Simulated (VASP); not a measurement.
# MgO (I4/mmm) in VASP: a series of runs

The runs below take MgO through single point, with PBEsol.

Program: VASP 6.6.1. These are calculated values, not measurements. Logs are shortened: lines on timing, memory, paths and dates and some standing lists are left out, and cuts for length are marked.

**1. The cell of the first run**

Symmetry: I4/mmm, No. 139, tetragonal system. Conventional cell: a = 2.950 Å, b = 2.950 Å, c = 4.242 Å, α = 90.00°, β = 90.00°, γ = 90.00°. Mg (site symmetry 4/mmm) has 6 O at 2.09 to 2.12 Å within 2.8 Å. O (site symmetry 4/mmm) has 6 Mg at 2.09 to 2.12 Å within 2.8 Å.

**2. Single point, PBEsol (strained cell)**

File INCAR:

```
SYSTEM = MgO
PREC = Accurate
ENCUT = 600
EDIFF = 1E-6
ISMEAR = 0
SIGMA = 0.02
LREAL = .FALSE.
LASPH = .TRUE.
NELM = 120
ALGO = Normal
ISIF = 2
LWAVE = .FALSE.
LCHARG = .FALSE.
GGA = PS
NBANDS = 11
GGA_COMPAT = .FALSE.
```

File KPOINTS:

```
regular mesh
0
G
  8 8 8
  0 0 0
```

File POSCAR:

```
MgO
1.0
    0.0000000000      2.0863042966      2.1207675876
    2.0863042966      0.0000000000      2.1207675876
    2.0863042966      2.0863042966      0.0000000000
Mg O
1 1
Direct
    0.0000000000      0.0000000000      0.0000000000
    0.5000000000      0.5000000000      0.5000000000
```

Potentials or basis: VASP PAW PBE potentials, release 64 (Mg, O).

Run with:

```bash
$ cat potpaw_PBE.64/Mg/POTCAR potpaw_PBE.64/O/POTCAR > POTCAR
$ mpirun -np 1 vasp_std > vasp.out
```

OUTCAR:

```text
SYSTEM = MgO
   PREC = Accurate
   ENCUT = 600
   EDIFF = 1E-6
   ISMEAR = 0
   LREAL = .FALSE.
   LASPH = .TRUE.
   NELM = 120
   ISIF = 2
   GGA = PS

 ion  position               nearest neighbor table
   1  0.000  0.000  0.000-   2 2.09   2 2.09   2 2.09   2 2.09   2 2.12   2 2.12
   2  0.500  0.500  0.500-   1 2.09   1 2.09   1 2.09   1 2.09   1 2.12   1 2.12

  LATTYP: Found a body centered tetragonal cell.
 ALAT       =     2.9504798315
 C/A-ratio  =     1.4375747056

  Lattice vectors:

 A1 = (  -2.0863042966,   0.0000000000,   2.1207675876)
 A2 = (   2.0863042966,   0.0000000000,   2.1207675876)
 A3 = (   0.0000000000,   2.0863042966,  -2.1207675876)

Analysis of symmetry for initial positions (statically):
=====================================================================
 Subroutine PRICEL returns:
 Original cell was already a primitive cell.

 Routine SETGRP: Setting up the symmetry group for a
 body centered tetragonal supercell.

 Subroutine GETGRP returns: Found 16 space group operations
 (whereof 16 operations were pure point group operations)
 out of a pool of 16 trial point group operations.

The static configuration has the point symmetry D_4h.

Analysis of symmetry for dynamics (positions and initial velocities):
=====================================================================
 Subroutine PRICEL returns:
 Original cell was already a primitive cell.

 Routine SETGRP: Setting up the symmetry group for a
 body centered tetragonal supercell.

 Subroutine GETGRP returns: Found 16 space group operations
 (whereof 16 operations were pure point group operations)
 out of a pool of 16 trial point group operations.

The dynamic configuration has the point symmetry D_4h.

 Subroutine INISYM returns: Found 16 space group operations
 (whereof 16 operations are pure point group operations),
 and found     1 'primitive' translations

----------------------------------------------------------------------------------------

                                     Primitive cell

  volume of cell :      18.4620

  direct lattice vectors                    reciprocal lattice vectors
     0.000000000  2.086304297  2.120767588    -0.239658232  0.239658232  0.235763694
     2.086304297  0.000000000  2.120767588     0.239658232 -0.239658232  0.235763694
     2.086304297  2.086304297  0.000000000     0.239658232  0.239658232 -0.235763694

  length of vectors
     2.974948870  2.974948870  2.950479831     0.412863968  0.412863968  0.412863968

  position of ions in fractional coordinates (direct lattice)
     0.000000000  0.000000000  0.000000000
     0.500000000  0.500000000  0.500000000

  ion indices of the primitive-cell ions
   primitive index   ion index
                 1           1
                 2           2

----------------------------------------------------------------------------------------

 KPOINTS: regular mesh

Automatic generation of k-mesh.
 Grid dimensions read from file:
 generate k-points for:    8    8    8

 Generating k-lattice:

  Cartesian coordinates                     Fractional coordinates (reciprocal lattice)
    -0.029957279  0.029957279  0.029470462     0.125000000 -0.000000000  0.000000000
     0.029957279 -0.029957279  0.029470462    -0.000000000  0.125000000  0.000000000
     0.029957279  0.029957279 -0.029470462     0.000000000  0.000000000  0.125000000

  Length of vectors
     0.051607996  0.051607996  0.051607996

  Shift w.r.t. Gamma in fractional coordinates (k-lattice)
     0.000000000  0.000000000  0.000000000

 Subroutine IBZKPT returns following result:
 ===========================================

 Found     59 irreducible k-points:

 Following reciprocal coordinates:
            Coordinates               Weight
  0.000000  0.000000  0.000000      1.000000
  0.125000  0.000000  0.000000      8.000000
  0.250000  0.000000  0.000000      8.000000
  0.375000  0.000000  0.000000      8.000000
  0.500000  0.000000  0.000000      4.000000
  0.125000  0.125000  0.000000      2.000000
[... 16 lines left out ...]
  0.250000  0.000000  0.125000     16.000000
  0.375000 -0.000000  0.125000     16.000000
 [... further k-points ...]
   k-points           NKPTS =     59   k-points in BZ     NKDIM =     59   number of bands    NBANDS=     11
   number of dos      NEDOS =    301   number of ions     NIONS =      2
   total plane-waves  NPLWV =  13824
   dimension x,y,z NGX =    24 NGY =   24 NGZ =   24
   dimension x,y,z NGXF=    48 NGYF=   48 NGZF=   48
   ions per type =               1   1
   NGX,Y,Z   is equivalent  to a cutoff of  13.41, 13.41, 13.52 a.u.
   NGXF,Y,Z  is equivalent  to a cutoff of  26.82, 26.82, 27.05 a.u.
 SYSTEM =  MgO
   PREC   = accura    normal or accurate (medium, high low for compatibility)
   ISTART =      0    job   : 0-new  1-cont  2-samecut
   ICHARG =      2    charge: 1-file 2-atom 10-const
   ISPIN  =      1    spin polarized calculation?
   LNONCOLLINEAR =      F non collinear calculations
   LSORBIT =      F    spin-orbit coupling
   LASPH  =      T    aspherical Exc in radial PAW
   ENCUT  =  600.0 eV  44.10 Ry    6.64 a.u.   5.94  5.94  5.89*2*pi/ulx,y,z
   NELM   =    120;   NELMIN=  2; NELMDL= -5     # of ELM steps
   EDIFF  = 0.1E-05   stopping-criterion for ELM
   LREAL  =      F    real-space projection
   EDIFFG = 0.1E-04   stopping-criterion for IOM
   NSW    =      0    number of steps for IOM
   IBRION =     -1    ionic relax: 0-MD 1-quasi-New 2-CG
   NFREE  =      0    steps in history (QN), initial steepest desc. (CG)
   ISIF   =      2    stress and relaxation
   ISYM   =      2    0-nonsym 1-usesym 2-fastsym
   POTIM  = 0.5000    time-step for ionic-motion
   TEBEG  =    0.0;   TEEND  =   0.0 temperature during run
   PSTRESS=    0.0 pullay stress
   NELECT =       8.0000    total number of electrons
   NUPDOWN=      -1.0000    fix difference up-down
   EMIN   =  10.00;   EMAX   =-10.00  energy-range for DOS
   EFERMI =   0.00;   METHOD = LEGACY
   ISMEAR =     0;   SIGMA  =   0.02  broadening in eV -4-tet -1-fermi 0-gaus
   EFERMI_NEDOS =   21; number of points for ismear=-14 and -15
   IALGO  =     38    algorithm
   IMIX   =      4    mixing-type and parameters
     AMIX     =   0.40;   BMIX     =  1.00
     AMIX_MAG =   1.60;   BMIX_MAG =  1.00
  volume/ion in A,a.u.               =       9.23        62.29
  Fermi-wavevector in a.u.,A,eV,Ry     =   1.238831  2.341051 20.880889  1.534702
  Thomas-Fermi vector in A             =   2.373340
   LORBIT       =      0    0 simple, 1 ext, 2 COOP (PROOUT), +10 PAW based schemes
   GGA     = PS    functional components
   LHFCALC =     F    Hartree Fock is set to
   AEXX    =    0.0000 exact exchange contribution
   IVDW    =     0    specifies the selected vdW correction
   LEPSILON=     F    determine dielectric tensor
   LRPA    =     F    only Hartree local field effects (RPA)
 non-spin polarized calculation
 Gauss-broadening in eV      SIGMA  =   0.02
  energy-cutoff  :      600.00
  volume of cell :       18.46
 maximum number of plane-waves:       636
   NGX = 11   NGY = 11   NGZ = 11

 number of electron       8.0000004 magnetization

 Free energy of the ion-electron system (eV)
  ---------------------------------------------------
  ext. energy  EPLUGINS =         0.00000000
  ---------------------------------------------------
  free energy    TOTEN  =       -12.51201396 eV

  energy without entropy =      -12.51201396  energy(sigma->0) =      -12.51201396

 E-fermi :   3.2963     XC(G=0): -11.3670

 val. band max:        3.1767801451   @ k =   0.0000   0.0000   0.0000
 cond. band min:       7.9034980814   @ k =   0.0000   0.0000   0.0000
 fundamental gap:      4.7267179363
 Fermi energy:         3.2962585547

 k-point     1 :       0.0000    0.0000    0.0000
  band No.  band energies     occupation
      1     -14.1128      2.00000
      2       3.1430      2.00000
      3       3.1430      2.00000
      4       3.1768      2.00000
      5       7.9035      0.00000
      6      18.7402      0.00000
      7      18.9165      0.00000
      8      18.9165      0.00000
      9      22.7317      0.00000
     10      24.3614      0.00000
     11      24.8980      0.00000

 k-point     2 :       0.1250    0.0000    0.0000
  band No.  band energies     occupation
      1     -13.9430      2.00000
      2       2.1796      2.00000
      3       3.0410      2.00000
      4       3.0537      2.00000
      5       8.8224      0.00000
      6      17.1606      0.00000
      7      19.1581      0.00000
      8      19.2928      0.00000
      9      23.4577      0.00000
     10      23.9077      0.00000
     11      24.9715      0.00000

 k-point     3 :       0.2500    0.0000    0.0000
  band No.  band energies     occupation
      1     -13.5006      2.00000
      2       0.4360      2.00000
      3       2.7961      2.00000
      4       2.8056      2.00000
      5      10.2500      0.00000
      6      15.6438      0.00000
      7      19.6314      0.00000
      8      19.8808      0.00000
      9      23.1511      0.00000
     10      23.4141      0.00000
     11      25.2211      0.00000
[... 267 lines left out ...]
 k-point    23 :       0.2500    0.0000    0.1250
  band No.  band energies     occupation
      1     -13.5380      2.00000
      2       0.8307      2.00000
      3       2.6353      2.00000
      4       2.6713      2.00000
      5      10.4134      0.00000
      6      15.2800      0.00000
      7      19.5555      0.00000
      8      19.8961      0.00000
      9      21.2343      0.00000
     10      24.9641      0.00000
     11      27.2303      0.00000

 k-point    24 :       0.3750   -0.0000    0.1250
  band No.  band energies     occupation
      1     -13.0580      2.00000
      2      -0.5323      2.00000
      3       2.2789      2.00000
      4       2.4266      2.00000
      5      11.4266      0.00000
      6      14.9978      0.00000
      7      18.6366      0.00000
      8      19.9742      0.00000
      9      22.4762      0.00000
     10      25.6158      0.00000
     11      26.7070      0.00000

 [... further k-points ...]

------------------------ aborting loop because EDIFF is reached ----------------------------------------

  FORCE on cell =-STRESS in cart. coord.  units (eV):
  Direction    XX          YY          ZZ          XY          YZ          ZX
  --------------------------------------------------------------------------------------
  -------------------------------------------------------------------------------------
  Total        0.3121933      0.3121933     -0.0920709      0.0000000     -0.0000000      0.0000000
  in kB       27.0929205     27.0929205     -7.9901454      0.0000000     -0.0000000      0.0000000
  external PRESSURE =      15.3985652 kB  Pullay stress =       0.0000000 kB

 VOLUME and BASIS-vectors are now :
 -----------------------------------------------------------------------------
  energy-cutoff  :      600.00
  volume of cell :       18.46
      direct lattice vectors                 reciprocal lattice vectors
     0.000000000  2.086304297  2.120767588    -0.239658232  0.239658232  0.235763694
     2.086304297  0.000000000  2.120767588     0.239658232 -0.239658232  0.235763694
     2.086304297  2.086304297  0.000000000     0.239658232  0.239658232 -0.235763694

 POSITION                                       TOTAL-FORCE (eV/Angst)
 -----------------------------------------------------------------------------------
      0.00000      0.00000      0.00000         0.000000     -0.000000      0.000000
      2.08630      2.08630      2.12077        -0.000000      0.000000     -0.000000
 -----------------------------------------------------------------------------------
    total drift:                               -0.000000     -0.000000      0.000000

  FREE ENERGIE OF THE ION-ELECTRON SYSTEM (eV)
  ---------------------------------------------------
  free  energy   TOTEN  =       -12.5120139610 eV

  energy  without entropy=      -12.5120139610  energy(sigma->0) =      -12.51201396
```

Wall time 8.5 s (1 thread of Intel Xeon 8481C, shared host); peak memory 0.15 GiB.

What came out:

```
Free energy            : -12.5120 eV
Pressure               : 1.5 GPa
Band gap on the k mesh : 4.73 eV
```

Stress tensor (GPa, compression positive):
```
 2.71  0.00  0.00
 0.00  2.71  0.00
 0.00  0.00 -0.80
```

Caveat: the cell differs from its parent crystal (strained cell); the PAW data sets were made with another functional, which shifts forces and pressure a little.

**3. Single point, PBEsol (strained cell)**

File INCAR:

```
ALGO = Normal ; EDIFF = 1E-6
ENCUT = 600 ; GGA = PS
GGA_COMPAT = F ; ISIF = 2
ISMEAR = 0 ; LASPH = T
LCHARG = T ; LELF = T
LREAL = F ; LVHAR = T
LWAVE = F ; NBANDS = 11
NELM = 120 ; PREC = Accurate
SIGMA = 0.02
```

File KPOINTS:

```
k-points
0
Gamma
  8 8 8
```

File POSCAR:

```
MgO
1.0
    0.0000000000      2.0863042966      2.1214144486
    2.0863042966      0.0000000000      2.1214144486
    2.0863042966      2.0863042966      0.0000000000
Mg O
1 1
Direct
    0.0000000000      0.0000000000      0.0000000000
    0.5000000000      0.5000000000      0.5000000000
```

Potentials or basis: VASP PAW PBE potentials, release 64 (Mg, O).

Run with:

```bash
$ cat potpaw_PBE.64/Mg/POTCAR potpaw_PBE.64/O/POTCAR > POTCAR
$ mpirun -np 1 vasp_std > vasp.out
```

Run time: 9.4 s. Hardware: 1 thread of Intel Xeon 8481C, shared host; peak memory 0.15 GiB.

It converged, with:

```
Free energy            : -12.5120 eV
Pressure               : 1.5 GPa
Band gap on the k mesh : 4.72 eV
```

Stress tensor (GPa, compression positive):
```
 2.68  0.00  0.00
 0.00  2.68  0.00
 0.00  0.00 -0.88
```

Levels at points of the mesh, in eV from the valence-band top:
| k point | band 2 | band 3 | band 4 | band 5 | band 6 | band 7 |
| --- | --- | --- | --- | --- | --- | --- |
| (0.00, 0.00, 0.00) | -0.03 | -0.03 | 0.00 | 4.72 | 15.56 | 15.74 |
| (0.50, 0.00, 0.00) | -4.75 | -0.72 | -0.68 | 7.79 | 12.61 | 16.09 |
| (0.50, 0.50, 0.00) | -4.26 | -1.36 | -1.36 | 9.03 | 10.00 | 12.93 |
| (0.50, 0.00, 0.50) | -4.20 | -1.48 | -1.38 | 8.86 | 9.97 | 13.14 |

Caveat: the cell differs from its parent crystal (strained cell); the PAW data sets were made with another functional, which shifts forces and pressure a little.
